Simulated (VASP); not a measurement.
# HfN (P6_3/mmc) in VASP: further runs

HfN is run at these levels: PBEsol; tasks: relaxation of cell and atoms.

Program: VASP 6.6.1. These are calculated values, not measurements. Logs are shortened: lines on timing, memory, paths and dates and some standing lists are left out, and cuts for length are marked.

### 1 The cell of the first run

Symmetry: P6_3/mmc, No. 194, hexagonal system. The conventional cell has a = 3.109 Å, b = 3.109 Å, c = 5.360 Å, α = 90.00°, β = 90.00°, γ = 120.00°. Within 3.3 Å of Hf (site symmetry -6m2) lie 6 N at 2.24 Å and 12 Hf at 3.11 to 3.23 Å. Within 3.2 Å of N (site symmetry -3m) lie 6 Hf at 2.24 Å and 8 N at 2.68 to 3.11 Å.

### 2 Relaxation of cell and atoms, PBEsol, target pressure 5 GPa, at which the enthalpy is minimised

Contents of INCAR:

```
SYSTEM = HfN
PREC = Accurate ; ENCUT = 600
EDIFF = 1E-7 ; ISMEAR = 0
SIGMA = 0.1 ; LREAL = .False.
LASPH = .True. ; NELM = 80
ALGO = Normal ; ISIF = 3
LWAVE = .False. ; LCHARG = .False.
GGA = PS ; IBRION = 2
NSW = 70 ; EDIFFG = -0.008
PSTRESS = 50.0
```

Contents of KPOINTS:

```
regular mesh
0
Gamma
  18 18 8
  0 0 0
```

Contents of POSCAR:

```
HfN
1.0
    3.1094398839      0.0000000000      0.0000000000
   -1.5547199420      2.6928539310      0.0000000000
    0.0000000000      0.0000000000      5.3596878004
Hf N
2 2
Direct
    0.6666666667      0.3333333333      0.7500000000
    0.3333333333      0.6666666667      0.2500000000
    0.0000000000      0.0000000000      0.0000000000
    0.0000000000      0.0000000000      0.5000000000
```

Potentials or basis: VASP PAW PBE potentials, release 64 (Hf_pv, N).

The run is started by

```bash
$ cat potpaw_PBE.64/Hf_pv/POTCAR potpaw_PBE.64/N/POTCAR > POTCAR
$ mpirun -np 1 vasp_std > vasp.out
```

OUTCAR:

```text
SYSTEM = HfN
   PREC = Accurate
   ENCUT = 600
   EDIFF = 1E-7
   ISMEAR = 0
   LREAL = .False.
   LASPH = .True.
   NELM = 80
   ISIF = 3
   GGA = PS
   IBRION = 2
   NSW = 70
   EDIFFG = -0.008
   PSTRESS = 50.0

 ion  position               nearest neighbor table
   1  0.667  0.333  0.750-   3 2.24   4 2.24   3 2.24   4 2.24   3 2.24   4 2.24   2 3.23   2 3.23
                             2 3.23   2 3.23   2 3.23   2 3.23
   2  0.333  0.667  0.250-   3 2.24   4 2.24   3 2.24   4 2.24   3 2.24   4 2.24   1 3.23   1 3.23
                             1 3.23   1 3.23   1 3.23   1 3.23
   3  0.000  0.000  0.000-   1 2.24   2 2.24   1 2.24   2 2.24   1 2.24   2 2.24
   4  0.000  0.000  0.500-   1 2.24   2 2.24   1 2.24   2 2.24   1 2.24   2 2.24

  LATTYP: Found a hexagonal cell.
 ALAT       =     3.1094398839
 C/A-ratio  =     1.7236827212

  Lattice vectors:

 A1 = (   3.1094398839,   0.0000000000,   0.0000000000)
 A2 = (  -1.5547199420,   2.6928539310,   0.0000000000)
 A3 = (   0.0000000000,   0.0000000000,   5.3596878004)

Analysis of symmetry for initial positions (statically):
=====================================================================
 Subroutine PRICEL returns:
 Original cell was already a primitive cell.

 Routine SETGRP: Setting up the symmetry group for a
 hexagonal supercell.

 Subroutine GETGRP returns: Found 24 space group operations
 (whereof 12 operations were pure point group operations)
 out of a pool of 24 trial point group operations.

The static configuration has the point symmetry D_3d.
 The point group associated with its full space group is D_6h.

Analysis of symmetry for dynamics (positions and initial velocities):
=====================================================================
 Subroutine PRICEL returns:
 Original cell was already a primitive cell.

 Routine SETGRP: Setting up the symmetry group for a
 hexagonal supercell.

 Subroutine GETGRP returns: Found 24 space group operations
 (whereof 12 operations were pure point group operations)
 out of a pool of 24 trial point group operations.

The dynamic configuration has the point symmetry D_3d.
 The point group associated with its full space group is D_6h.

 Subroutine INISYM returns: Found 24 space group operations
 (whereof 12 operations are pure point group operations),
 and found     1 'primitive' translations

----------------------------------------------------------------------------------------

                                     Primitive cell

  volume of cell :      44.8781

  direct lattice vectors                    reciprocal lattice vectors
     3.109439884  0.000000000  0.000000000     0.321601329  0.185676614  0.000000000
    -1.554719942  2.692853931  0.000000000     0.000000000  0.371353228  0.000000000
     0.000000000  0.000000000  5.359687800     0.000000000  0.000000000  0.186578032

  length of vectors
     3.109439884  3.109439884  5.359687800     0.371353228  0.371353228  0.186578032

  position of ions in fractional coordinates (direct lattice)
     0.666666667  0.333333333  0.750000000
     0.333333333  0.666666667  0.250000000
     0.000000000  0.000000000  0.000000000
     0.000000000  0.000000000  0.500000000

  ion indices of the primitive-cell ions
   primitive index   ion index
                 1           1
                 2           2
                 3           3
                 4           4

----------------------------------------------------------------------------------------

 KPOINTS: regular mesh

Automatic generation of k-mesh.
 Grid dimensions read from file:
 generate k-points for:   18   18    8

 Generating k-lattice:

  Cartesian coordinates                     Fractional coordinates (reciprocal lattice)
     0.017866741  0.010315367  0.000000000     0.055555556 -0.000000000  0.000000000
     0.000000000  0.020630735  0.000000000     0.000000000  0.055555556  0.000000000
     0.000000000  0.000000000  0.023322254     0.000000000  0.000000000  0.125000000

  Length of vectors
     0.020630735  0.020630735  0.023322254

  Shift w.r.t. Gamma in fractional coordinates (k-lattice)
     0.000000000  0.000000000  0.000000000

 Subroutine IBZKPT returns following result:
 ===========================================

 Found    185 irreducible k-points:

 Following reciprocal coordinates:
            Coordinates               Weight
  0.000000  0.000000  0.000000      1.000000
  0.055556  0.000000  0.000000      6.000000
  0.111111  0.000000  0.000000      6.000000
  0.166667  0.000000  0.000000      6.000000
  0.222222  0.000000  0.000000      6.000000
  0.277778  0.000000  0.000000      6.000000
[... 16 lines left out ...]
  0.333333  0.111111  0.000000     12.000000
  0.388889  0.111111  0.000000     12.000000
 [... further k-points ...]
   k-points           NKPTS =    185   k-points in BZ     NKDIM =    185   number of bands    NBANDS=     19
   number of dos      NEDOS =    301   number of ions     NIONS =      4
   total plane-waves  NPLWV =  37632
   dimension x,y,z NGX =    28 NGY =   28 NGZ =   48
   dimension x,y,z NGXF=    56 NGYF=   56 NGZF=   96
   ions per type =               2   2
   NGX,Y,Z   is equivalent  to a cutoff of  14.97, 14.97, 14.89 a.u.
   NGXF,Y,Z  is equivalent  to a cutoff of  29.94, 29.94, 29.78 a.u.
 SYSTEM =  HfN
   PREC   = accura    normal or accurate (medium, high low for compatibility)
   ISTART =      0    job   : 0-new  1-cont  2-samecut
   ICHARG =      2    charge: 1-file 2-atom 10-const
   ISPIN  =      1    spin polarized calculation?
   LNONCOLLINEAR =      F non collinear calculations
   LSORBIT =      F    spin-orbit coupling
   LASPH  =      T    aspherical Exc in radial PAW
   ENCUT  =  600.0 eV  44.10 Ry    6.64 a.u.   6.21  6.21 10.70*2*pi/ulx,y,z
   NELM   =     80;   NELMIN=  2; NELMDL= -5     # of ELM steps
   EDIFF  = 0.1E-06   stopping-criterion for ELM
   LREAL  =      F    real-space projection
   EDIFFG = -.8E-02   stopping-criterion for IOM
   NSW    =     70    number of steps for IOM
   IBRION =      2    ionic relax: 0-MD 1-quasi-New 2-CG
   NFREE  =      1    steps in history (QN), initial steepest desc. (CG)
   ISIF   =      3    stress and relaxation
   ISYM   =      2    0-nonsym 1-usesym 2-fastsym
   POTIM  = 0.5000    time-step for ionic-motion
   TEBEG  =    0.0;   TEEND  =   0.0 temperature during run
   PSTRESS=   50.0 pullay stress
   NELECT =      30.0000    total number of electrons
   NUPDOWN=      -1.0000    fix difference up-down
   EMIN   =  10.00;   EMAX   =-10.00  energy-range for DOS
   EFERMI =   0.00;   METHOD = LEGACY
   ISMEAR =     0;   SIGMA  =   0.10  broadening in eV -4-tet -1-fermi 0-gaus
   EFERMI_NEDOS =   21; number of points for ismear=-14 and -15
   IALGO  =     38    algorithm
   IMIX   =      4    mixing-type and parameters
     AMIX     =   0.40;   BMIX     =  1.00
     AMIX_MAG =   1.60;   BMIX_MAG =  1.00
  volume/ion in A,a.u.               =      11.22        75.71
  Fermi-wavevector in a.u.,A,eV,Ry     =   1.431431  2.705012 27.878267  2.048995
  Thomas-Fermi vector in A             =   2.551168
   LORBIT       =      0    0 simple, 1 ext, 2 COOP (PROOUT), +10 PAW based schemes
   GGA     = PS    functional components
   LHFCALC =     F    Hartree Fock is set to
   AEXX    =    0.0000 exact exchange contribution
   IVDW    =     0    specifies the selected vdW correction
   LEPSILON=     F    determine dielectric tensor
   LRPA    =     F    only Hartree local field effects (RPA)
 conjugate gradient relaxation of ions
 non-spin polarized calculation
 Gauss-broadening in eV      SIGMA  =   0.10
  energy-cutoff  :      600.00
  volume of cell :       44.88
 maximum number of plane-waves:      1527
 NGX is ok and might be reduce to    28

--------------------------------------- Ionic step        1  -------------------------------------------

 number of electron      29.9999997 magnetization

 Free energy of the ion-electron system (eV)
  ---------------------------------------------------
  ext. energy  EPLUGINS =         0.00000000
  ---------------------------------------------------
  free energy    TOTEN  =       -45.87522511 eV

  energy without entropy =      -45.87256883  energy(sigma->0) =      -45.87389697

------------------------ aborting loop because EDIFF is reached ----------------------------------------

  FORCE on cell =-STRESS in cart. coord.  units (eV):
  Direction    XX          YY          ZZ          XY          YZ          ZX
  --------------------------------------------------------------------------------------
  -------------------------------------------------------------------------------------
  Total        0.7848508      0.7848508      0.8303556     -0.0000000      0.0000000     -0.0000000
  in kB       28.0196854     28.0196854     29.6442333     -0.0000000      0.0000000     -0.0000000
  external PRESSURE =     -21.4387987 kB  Pullay stress =      50.0000000 kB
[... 65 lines left out ...]
  enthalpy is  TOTEN    =       -44.4674833254 eV   P V=        1.3703238251

--------------------------------------- Ionic step        3  -------------------------------------------

 number of electron      29.9999997 magnetization

 Free energy of the ion-electron system (eV)
  ---------------------------------------------------
  ext. energy  EPLUGINS =         0.00000000
  ---------------------------------------------------
  free energy    TOTEN  =       -45.86750392 eV

  energy without entropy =      -45.86486320  energy(sigma->0) =      -45.86618356

 E-fermi :   8.0438     XC(G=0): -13.0786

 val. band max:        8.0387039260   @ k =   0.2222   0.0000   0.5000
 cond. band min:       8.0612587669   @ k =   0.3889   0.1667   0.5000
 fundamental gap:      0.0225548409
 Fermi energy:         8.0437723900

 k-point     1 :       0.0000    0.0000    0.0000
  band No.  band energies     occupation
      1     -23.5744      2.00000
      2     -22.5801      2.00000
      3     -22.4810      2.00000
      4     -22.4810      2.00000
      5     -22.4119      2.00000
      6     -22.4119      2.00000
[... 11 lines left out ...]
     18       9.3173      0.00000
     19       9.9255      0.00000
[... 489 lines left out ...]
      3     -23.0281      2.00000
      4     -22.8025      2.00000
      5     -22.7281      2.00000
      6     -22.6151      2.00000
[... 11 lines left out ...]
     18      11.9209      0.00000
     19      13.3123      0.00000

 [... further k-points ...]

------------------------ aborting loop because EDIFF is reached ----------------------------------------

  FORCE on cell =-STRESS in cart. coord.  units (eV):
  Direction    XX          YY          ZZ          XY          YZ          ZX
  --------------------------------------------------------------------------------------
  -------------------------------------------------------------------------------------
  Total        1.3793348      1.3793348      1.4113194     -0.0000000      0.0000000      0.0000000
  in kB       49.5926750     49.5926750     50.7426528     -0.0000000      0.0000000      0.0000000
  external PRESSURE =      -0.0239991 kB  Pullay stress =      50.0000000 kB
[... 19 lines left out ...]
  FREE ENERGIE OF THE ION-ELECTRON SYSTEM (eV)
  ---------------------------------------------------
  free  energy   TOTEN  =       -45.8675039179 eV

  energy  without entropy=      -45.8648631999  energy(sigma->0) =      -45.86618356

  enthalpy is  TOTEN    =       -44.4768401028 eV   P V=        1.3906638150

 reached required accuracy - stopping structural energy minimisation
```

Wall time 4.8 min (1 thread of Intel Xeon Platinum 8488C (Sapphire Rapids), shared host); peak memory 0.32 GiB.

Results:

```
Free energy                                                : -45.8675 eV
Relaxed volume                                             : 11.14 Å³/atom
Relaxed cell                                               : a = 3.102 Å, b = 3.102 Å, c = 5.348 Å, α = 90.00°, β = 90.00°, γ = 120.00°
Space group after relaxing (to 0.1 Å)                      : P6_3/mmc (No. 194)
Energy change on relaxing (the run minimises the enthalpy) : +1.9 meV/atom
Ionic steps                                                : 3
Pressure after relaxing                                    : 5.0 GPa
Band gap on the k mesh                                     : zero (bands 15 and 16 overlap by 2.43 eV)
```

Step by step:
```
step  energy change (eV)  largest force (eV/Å)  pressure (GPa)  volume (Å³)
   1              0.0000                0.0000            2.86        44.88
   2              0.0374                0.0000            9.67        43.91
   3              0.0077                0.0000            5.00        44.56
```

Final structure:
```cif
data_structure
_symmetry_space_group_name_H-M 'P 1'
_symmetry_Int_Tables_number 1
_cell_length_a 3.1019
_cell_length_b 3.1019
_cell_length_c 5.3477
_cell_angle_alpha 90.000
_cell_angle_beta 90.000
_cell_angle_gamma 120.000
_cell_volume 44.56
loop_
_atom_site_label
_atom_site_type_symbol
_atom_site_fract_x
_atom_site_fract_y
_atom_site_fract_z
_atom_site_occupancy
Hf1 Hf 0.66667 0.33333 0.75000 1
Hf2 Hf 0.33333 0.66667 0.25000 1
N1 N 0.00000 0.00000 0.00000 1
N2 N 0.00000 0.00000 0.50000 1
```

Levels at points of the mesh, in eV from the Fermi level:
```tsv
k point	band 13	band 14	band 15	band 16	band 17	band 18
(0.00, 0.00, 0.00)	-3.66	-1.67	-0.63	0.73	0.73	1.27
(0.50, 0.00, 0.00)	-3.26	-2.89	-2.39	2.61	2.89	4.63
(0.00, 0.00, 0.50)	-4.50	-4.50	1.98	1.98	3.04	3.04
(0.50, 0.00, 0.50)	-4.56	-4.56	-0.23	-0.23	4.95	4.95
```

Caveat: the cell is relaxed towards a set pressure, so the run minimises the enthalpy, not the energy; the PAW data sets were made with another functional, which shifts forces and pressure a little; spin-orbit coupling is left out, which moves the levels of the heavy elements.

### 3 Relaxation of cell and atoms, PBEsol, target pressure -2 GPa, at which the enthalpy is minimised

This run uses another cell than the first one, of 11.64 Å³/atom.

Contents of INCAR:

```
SYSTEM = HfN
PREC = Accurate ; ENCUT = 600
EDIFF = 1E-6 ; ISMEAR = 0
SIGMA = 0.1 ; LREAL = .FALSE.
LASPH = .TRUE. ; NELM = 80
ALGO = Normal ; ISIF = 3
LWAVE = .FALSE. ; LCHARG = .FALSE.
GGA = PS ; IBRION = 2
NSW = 70 ; EDIFFG = -0.008
PSTRESS = -20.0
```

Contents of KPOINTS:

```
Automatic mesh
0
G
  18 18 8
  0 0 0
```

Contents of POSCAR:

```
HfN
1.0
    3.1475182402      0.0000000000      0.0000000000
   -1.5737591201      2.7258307549      0.0000000000
    0.0000000000      0.0000000000      5.4250821843
Hf N
2 2
Direct
    0.6666666667      0.3333333333      0.7500000000
    0.3333333333      0.6666666667      0.2500000000
    0.0000000000      0.0000000000      0.0000000000
    0.0000000000      0.0000000000      0.5000000000
```

Potentials or basis: VASP PAW PBE potentials, release 64 (Hf_pv, N).

The run is started by

```bash
$ cat potpaw_PBE.64/Hf_pv/POTCAR potpaw_PBE.64/N/POTCAR > POTCAR
$ mpirun -np 1 vasp_std > vasp.out
```

Run time: 5.3 min. Hardware: 1 thread of Intel Xeon Platinum 8488C (Sapphire Rapids), shared host; peak memory 0.33 GiB.

It converged, with:

- Free energy: -45.8794 eV
- Relaxed volume: 11.41 Å³/atom
- Relaxed cell: a = 3.127 Å, b = 3.127 Å, c = 5.390 Å, α = 90.00°, β = 90.00°, γ = 120.00°
- Space group after relaxing (to 0.1 Å): P6_3/mmc (No. 194)
- Energy change on relaxing (the run minimises the enthalpy): -6.6 meV/atom
- Ionic steps: 3
- Pressure after relaxing: -2.0 GPa
- Band gap on the k mesh: zero (bands 15 and 16 overlap by 2.35 eV)

The path:
| step | energy change (eV) | largest force (eV/Å) | pressure (GPa) | volume (Å³) |
| --- | --- | --- | --- | --- |
| 1 | 0.0000 | 0.0000 | -7.25 | 46.55 |
| 2 | 0.0060 | 0.0000 | 8.80 | 44.02 |
| 3 | -0.0264 | 0.0000 | -2.05 | 45.65 |

Final structure:
```yaml
crystal:
  lattice:
    - [3.12705, 0.00000, 0.00000]
    - [-1.56352, 2.70810, 0.00000]
    - [0.00000, 0.00000, 5.39022]
  atoms:
    - { symbol: Hf, position: [0.66667, 0.33333, 0.75000] }
    - { symbol: Hf, position: [0.33333, 0.66667, 0.25000] }
    - { symbol: N, position: [0.00000, 0.00000, 0.00000] }
    - { symbol: N, position: [0.00000, 0.00000, 0.50000] }
```

Levels at points of the mesh, in eV from the Fermi level:
```
           k point  band 13  band 14  band 15  band 16  band 17  band 18
(0.00, 0.00, 0.00)    -3.59    -1.67    -0.60     0.73     0.73     1.11
(0.50, 0.00, 0.00)    -3.25    -2.82    -2.38     2.52     2.79     4.49
(0.00, 0.00, 0.50)    -4.41    -4.41     1.91     1.91     2.96     2.96
(0.50, 0.00, 0.50)    -4.49    -4.49    -0.25    -0.25     4.79     4.79
```

Caveat: the cell is relaxed towards a set pressure, so the run minimises the enthalpy, not the energy; the PAW data sets were made with another functional, which shifts forces and pressure a little; spin-orbit coupling is left out, which moves the levels of the heavy elements.

The gap in the log of VASP goes by the Fermi energy; the results here count the filled bands.